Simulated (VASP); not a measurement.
# Al2NF3 (P-3m1) in VASP: further runs, part 2 of 2

VASP 6.6.1.

## (3) Single point, PBE

This run uses another cell than the first one, of 14.19 Å³/atom.

INCAR

```
SYSTEM = Al2NF3
ALGO     = Normal         ! electronic algorithm
EDIFF    = 1E-6           ! SCF threshold, eV
ENCUT    = 520            ! plane-wave cutoff, eV
GGA      = PE             ! functional
ISIF     = 2              ! what is computed and relaxed
ISMEAR   = 0              ! smearing method
LASPH    = .True.         ! aspherical terms in the spheres
LCHARG   = .True.         ! write CHGCAR
LELF     = .True.         ! ELF
LREAL    = .False.        ! projectors in reciprocal space
LVHAR    = .True.       
LWAVE    = .False.        ! write WAVECAR
NBANDS   = 25             ! bands
NELM     = 60             ! most SCF steps
PREC     = Accurate       ! precision mode
SIGMA    = 0.1            ! smearing width, eV
```

KPOINTS

```
k-points
0
Gamma
  6 6 4
  0 0 0
```

POSCAR

```
Al2NF3
1.0
    3.9519780800      0.0000000000      0.0000000000
   -1.9759890400      3.4225134100      0.0000000000
    0.0000000000      0.0000000000      6.2956306300
Al N F
2 1 3
Direct
    0.3333333300      0.6666666700      0.2521899900
    0.6666666700      0.3333333300      0.7478100100
    0.0000000000      0.0000000000      0.0000000000
    0.3333333300      0.6666666700      0.6439999900
    0.6666666700      0.3333333300      0.3560000100
    0.0000000000      0.0000000000      0.5000000000
```

Potentials or basis: VASP PAW PBE potentials, release 64 (Al, N, F).

Launch:

```bash
cat potpaw_PBE.64/Al/POTCAR potpaw_PBE.64/N/POTCAR potpaw_PBE.64/F/POTCAR > POTCAR
mpirun -np 1 vasp_std > vasp.out
```

It took 21 s on 1 thread of Intel Xeon 6975P-C (Granite Rapids), shared host; peak memory 0.21 GiB.

The run converged. Its results:

```
Free energy            : -26.2269 eV
Pressure               : -25.9 GPa
Largest force          : 0.462 eV/Å
Band gap on the k mesh : zero (bands 16 and 17 overlap by 0.02 eV)
```

Forces in eV/Å, atoms in the order of the input:
```
Al   0.000  0.000  0.325
Al   0.000  0.000 -0.325
N    0.000  0.000  0.000
F    0.000  0.000  0.462
F    0.000  0.000 -0.462
F    0.000  0.000  0.000
```

Stress tensor (GPa, compression positive):
```
-26.68   0.00   0.00
  0.00 -26.68   0.00
  0.00   0.00 -24.37
```

Levels at points of the mesh, in eV from the Fermi level:
| k point | band 12 | band 13 | band 14 | band 15 | band 16 | band 17 | band 18 | band 19 | band 20 | band 21 |
| --- | --- | --- | --- | --- | --- | --- | --- | --- | --- | --- |
| (0.00, 0.00, 0.00) | -2.07 | -2.07 | -1.64 | -0.76 | -0.02 | -0.02 | 2.59 | 3.89 | 6.03 | 6.03 |
| (0.50, 0.00, 0.00) | -2.09 | -1.69 | -1.65 | -0.41 | -0.20 | 0.37 | 2.67 | 4.44 | 5.98 | 6.48 |
| (0.00, 0.00, 0.50) | -2.68 | -2.07 | -2.07 | -0.05 | -0.05 | 0.13 | 1.84 | 4.64 | 6.24 | 6.24 |
| (0.50, 0.00, 0.50) | -2.37 | -1.74 | -1.64 | -0.56 | -0.41 | 0.53 | 2.45 | 4.19 | 5.91 | 6.75 |

Caveat: the cell stands under tension; semilocal functionals underestimate gaps, and a narrow one can read as zero.

## (4) Single point, PBE

INCAR

```
  PREC = Accurate
  ENCUT = 520
  EDIFF = 1E-7
  ISMEAR = 0
  SIGMA = 0.02
  LREAL = F
  LASPH = T
  NELM = 80
  ALGO = Normal
  ISIF = 2
  LWAVE = F
  LCHARG = F
  GGA = PE
  NBANDS = 25
```

KPOINTS

```
Automatic mesh
0
Gamma
  12 12 4
```

POSCAR

```
Al2NF3
1.0
    3.0726382116      0.0000000000      0.0000000000
   -1.5363191058      2.6609827478      0.0000000000
    0.0000000000      0.0000000000      6.7664471713
Al N F
2 1 3
Direct
    0.3333333333      0.6666666667      0.1750362623
    0.6666666667      0.3333333333      0.8249637377
    0.0000000000      0.0000000000      0.0000000000
    0.3333333333      0.6666666667      0.7272618120
    0.6666666667      0.3333333333      0.2727381880
    0.0000000000      0.0000000000      0.5000000000
```

Launch:

```bash
cat potpaw_PBE.64/Al/POTCAR potpaw_PBE.64/N/POTCAR potpaw_PBE.64/F/POTCAR > POTCAR
mpirun -np 1 vasp_std > vasp.out
```

It took 34 s on 1 thread of Intel Xeon 6975P-C (Granite Rapids), shared host; peak memory 0.22 GiB.

Results (log left out):

```
Free energy            : -32.7831 eV
Pressure               : -0.2 GPa
Largest force          : 0.023 eV/Å
Band gap on the k mesh : 2.55 eV
```

Forces in eV/Å, atoms in the order of the input:
```
Al   0.000  0.000  0.023
Al   0.000  0.000 -0.023
N    0.000  0.000  0.000
F    0.000  0.000  0.021
F    0.000  0.000 -0.021
F    0.000  0.000  0.000
```

Stress tensor (GPa, compression positive):
```
-0.02  0.00  0.00
 0.00 -0.02  0.00
 0.00  0.00 -0.49
```

Levels at points of the mesh, in eV from the valence-band top:
```csv
k point,band 12,band 13,band 14,band 15,band 16,band 17,band 18,band 19,band 20,band 21
"(0.00, 0.00, 0.00)",-1.32,-1.32,-0.63,0.00,0.00,2.55,4.73,5.94,9.19,9.19
"(0.50, 0.00, 0.00)",-2.67,-2.28,-0.80,-0.71,-0.13,3.72,6.58,7.27,8.42,9.64
"(0.00, 0.00, 0.50)",-1.57,-1.32,-1.32,0.00,0.00,3.80,4.64,5.15,9.26,9.26
"(0.50, 0.00, 0.50)",-2.45,-2.26,-1.06,-0.84,-0.15,3.88,6.64,6.95,8.98,10.32
```

A k mesh can miss the band edges.

## (5) Relaxation of cell and atoms, PBE

This run uses another cell than the first one, of 14.19 Å³/atom.

INCAR

```
SYSTEM = Al2NF3
PREC = Accurate
ENCUT = 600
EDIFF = 1E-6
ISMEAR = 0
SIGMA = 0.1
LREAL = .False.
LASPH = .True.
NELM = 80
ALGO = Normal
ISIF = 3
LWAVE = .False.
LCHARG = .False.
GGA = PE
IBRION = 2
NSW = 90
EDIFFG = -0.04
```

KPOINTS

```
regular mesh
0
Gamma
  6 6 4
  0 0 0
```

POSCAR

```
Al2NF3
1.0
    3.9519780800      0.0000000000      0.0000000000
   -1.9759890400      3.4225134100      0.0000000000
    0.0000000000      0.0000000000      6.2956306300
Al N F
2 1 3
Direct
    0.3333333300      0.6666666700      0.2521899900
    0.6666666700      0.3333333300      0.7478100100
    0.0000000000      0.0000000000      0.0000000000
    0.3333333300      0.6666666700      0.6439999900
    0.6666666700      0.3333333300      0.3560000100
    0.0000000000      0.0000000000      0.5000000000
```

Launch:

```bash
cat potpaw_PBE.64/Al/POTCAR potpaw_PBE.64/N/POTCAR potpaw_PBE.64/F/POTCAR > POTCAR
mpirun -np 1 vasp_std > vasp.out
```

Run time: 3.8 min. Hardware: 1 thread of Intel Xeon 6975P-C (Granite Rapids), shared host; peak memory 0.25 GiB.

Results (log left out):

| Item | Value |
| --- | --- |
| Free energy | -32.8525 eV |
| Relaxed volume | 9.23 Å³/atom |
| Relaxed cell | a = 3.079 Å, b = 3.079 Å, c = 6.747 Å, α = 90.00°, β = 90.00°, γ = 120.00° |
| Space group after relaxing (to 0.1 Å) | P-3m1 (No. 164) |
| Energy gained by relaxing | 1103.2 meV/atom |
| Ionic steps | 21 |
| Pressure after relaxing | -0.4 GPa |
| Largest force after relaxing | 0.025 eV/Å |
| Band gap on the k mesh | 2.61 eV |

Forces in eV/Å, atoms in the order of the input:
```
Al   0.000  0.000  0.012
Al   0.000  0.000 -0.012
N    0.000  0.000  0.000
F    0.000  0.000 -0.025
F    0.000  0.000  0.025
F    0.000  0.000  0.000
```

Stress tensor (GPa, compression positive):
```
-0.47  0.00  0.00
 0.00 -0.47  0.00
 0.00  0.00 -0.20
```

The path:
```csv
step,energy change (eV),largest force (eV/Å),pressure (GPa),volume (Å³)
1,0.0000,0.4629,-26.01,85.15
2,-3.5979,2.1378,-12.61,59.80
3,-3.8202,2.9212,-2.21,54.99
4,-4.3979,1.3642,6.11,50.89
5,-4.4021,1.4323,7.49,50.46
6,-4.8681,1.3397,1.58,51.91
7,-5.3290,2.9306,-4.64,56.21
8,-5.3880,2.2297,-4.35,55.12
9,-5.6426,2.1315,-3.80,55.41
10,-6.0673,1.7674,0.05,56.07
11,-6.0767,1.6161,1.99,56.21
12,-6.2799,1.2646,0.25,56.50
13,-6.5183,0.9540,-3.08,57.16
14,-6.5212,0.9178,-3.44,57.24
15,-6.5858,0.5309,-2.29,56.53
16,-6.6143,0.0510,-0.68,55.65
17,-6.6144,0.0355,-0.72,55.69
18,-6.6166,0.0550,-0.22,55.50
19,-6.6177,0.0814,0.43,55.26
20,-6.6188,0.0545,0.03,55.32
21,-6.6192,0.0251,-0.38,55.40
```

Final structure:
```
Al N F
1.0
     3.07918    0.00000    0.00000
    -1.53959    2.66665    0.00000
     0.00000    0.00000    6.74655
Al N F
2 1 3
Direct
  0.33333 0.66667 0.17533
  0.66667 0.33333 0.82467
  0.00000 0.00000 0.00000
  0.33333 0.66667 0.72768
  0.66667 0.33333 0.27232
  0.00000 0.00000 0.50000
```

Levels at points of the mesh, in eV from the valence-band top:
```csv
k point,band 12,band 13,band 14,band 15,band 16,band 17,band 18,band 19,band 20
"(0.00, 0.00, 0.00)",-1.23,-1.23,-0.58,0.00,0.00,2.61,4.80,6.01,9.23
"(0.50, 0.00, 0.00)",-2.56,-2.18,-0.78,-0.68,-0.12,3.78,6.67,7.31,8.50
"(0.00, 0.00, 0.50)",-1.55,-1.23,-1.23,0.00,0.00,3.86,4.71,5.23,9.30
"(0.50, 0.00, 0.50)",-2.33,-2.16,-1.05,-0.82,-0.15,3.94,6.67,7.04,9.10
```

Caveat: the volume moved by over 15 % at a fixed basis, so the end points are rough.

## (6) Relaxation of cell and atoms, PBE

INCAR

```
  ALGO = Normal
  EDIFF = 1E-6
  EDIFFG = -0.01
  ENCUT = 600
  GGA = PE
  IBRION = 2
  ISIF = 3
  ISMEAR = 0
  LASPH = True
  LCHARG = False
  LREAL = False
  LWAVE = False
  NELM = 60
  NSW = 100
  PREC = Accurate
  SIGMA = 0.02
```

KPOINTS

```
k-points
0
Gamma
  12 12 4
```

POSCAR

```
Al2NF3
1.0
    3.0730172740      0.0000000000      0.0000000000
   -1.5365086370      2.6613110255      0.0000000000
    0.0000000000      0.0000000000      6.7617983701
Al N F
2 1 3
Direct
    0.3333333333      0.6666666667      0.1750687342
    0.6666666667      0.3333333333      0.8249312658
    0.0000000000      0.0000000000      0.0000000000
    0.3333333333      0.6666666667      0.7272350776
    0.6666666667      0.3333333333      0.2727649224
    0.0000000000      0.0000000000      0.5000000000
```

Potentials or basis: VASP PAW PBE potentials, release 64 (Al, N, F).

Launch:

```bash
cat potpaw_PBE.64/Al/POTCAR potpaw_PBE.64/N/POTCAR potpaw_PBE.64/F/POTCAR > POTCAR
mpirun -np 1 vasp_std > vasp.out
```

Wall time 74 s (1 thread of Intel Xeon 6975P-C (Granite Rapids), shared host); peak memory 0.24 GiB.

Results (log left out):

```yaml
Free_energy: -32.7928 eV
Relaxed_volume: 9.20 Å³/atom
Relaxed_cell: a = 3.071 Å, b = 3.071 Å, c = 6.755 Å, α = 90.00°, β = 90.00°, γ = 120.00°
Space_group_after_relaxing_to_0.1_Å: P-3m1 (No. 164)
Energy_gained_by_relaxing: 0.0 meV/atom
Ionic_steps: 3
Pressure_after_relaxing: 0.0 GPa
Largest_force_after_relaxing: 0.006 eV/Å
Band_gap_on_the_k_mesh: 2.61 eV
```

Forces on the atoms (eV/Å):
```
Al   0.000  0.000  0.004
Al   0.000  0.000 -0.004
N    0.000  0.000  0.000
F    0.000  0.000 -0.006
F    0.000  0.000  0.006
F    0.000  0.000  0.000
```

Stress tensor (GPa, compression positive):
```
 0.13  0.00  0.00
 0.00  0.13  0.00
 0.00  0.00 -0.15
```

The path:
| step | energy change (eV) | largest force (eV/Å) | pressure (GPa) | volume (Å³) |
| --- | --- | --- | --- | --- |
| 1 | 0.0000 | 0.0295 | -0.35 | 55.30 |
| 2 | -0.0001 | 0.0209 | 0.20 | 55.14 |
| 3 | -0.0002 | 0.0063 | 0.04 | 55.19 |

Final structure:
```
Al N F
1.0
     3.07147    0.00000    0.00000
    -1.53573    2.65997    0.00000
     0.00000    0.00000    6.75501
Al N F
2 1 3
Cartesian
  0.0000 1.7733 1.1836
  1.5357 0.8867 5.5714
  0.0000 0.0000 0.0000
  0.0000 1.7733 4.9133
  1.5357 0.8867 1.8417
  0.0000 0.0000 3.3775
```

Levels at points of the mesh, in eV from the valence-band top:
```csv
k point,band 13,band 14,band 15,band 16,band 17,band 18,band 19,band 20
"(0.00, 0.00, 0.00)",-1.27,-0.61,0.00,0.00,2.61,4.78,5.99,9.24
"(0.50, 0.00, 0.00)",-2.24,-0.79,-0.70,-0.13,3.77,6.64,7.32,8.47
"(0.00, 0.00, 0.50)",-1.27,-1.27,0.00,0.00,3.86,4.69,5.20,9.31
"(0.50, 0.00, 0.50)",-2.21,-1.06,-0.84,-0.15,3.93,6.68,7.01,9.04
```

A k mesh can miss the band edges.

## (7) Summary

```csv
task,cell,k mesh,cutoff (eV),smearing,gap on the mesh (eV),pressure (GPa),relaxed volume (Å³/atom),largest force (eV/Å)
single point,"a = 3.073, b = 3.073, c = 6.762 Å, angles 90.0, 90.0, 120.0°, 6 atoms, atomic positions A",6 × 6 × 4,520,gaussian 0.1 eV,2.57,-0.1,-,0.03
single point,"a = 3.952, b = 3.952, c = 6.296 Å, angles 90.0, 90.0, 120.0°, 6 atoms, atomic positions B",6 × 6 × 4,520,gaussian 0.1 eV,none,-25.9,-,0.46
single point,"a = 3.073, b = 3.073, c = 6.766 Å, angles 90.0, 90.0, 120.0°, 6 atoms, atomic positions A",12 × 12 × 4,520,gaussian 0.02 eV,2.55,-0.2,-,0.02
relaxation of cell and atoms,"relaxed from a = 3.952, b = 3.952, c = 6.296 Å, angles 90.0, 90.0, 120.0°, 6 atoms, atomic positions B",6 × 6 × 4,600,gaussian 0.1 eV,2.61,-0.4,9.23,0.03
relaxation of cell and atoms,"relaxed from a = 3.073, b = 3.073, c = 6.762 Å, angles 90.0, 90.0, 120.0°, 6 atoms, atomic positions A",12 × 12 × 4,600,gaussian 0.02 eV,2.61,0.0,9.20,0.01
```

Alike in all rows: level PBE; potentials or basis VASP PAW PBE potentials, release 64 (Al, N, F); no spin polarisation.

Caveats: the cell stands under tension (at least some runs); semilocal functionals underestimate gaps, and a narrow one can read as zero (at least some runs); the volume moved by over 15 % at a fixed basis, so the end points are rough (at least some runs).

Total energies depend on the potentials used, so only differences within one code and one set of settings carry meaning.
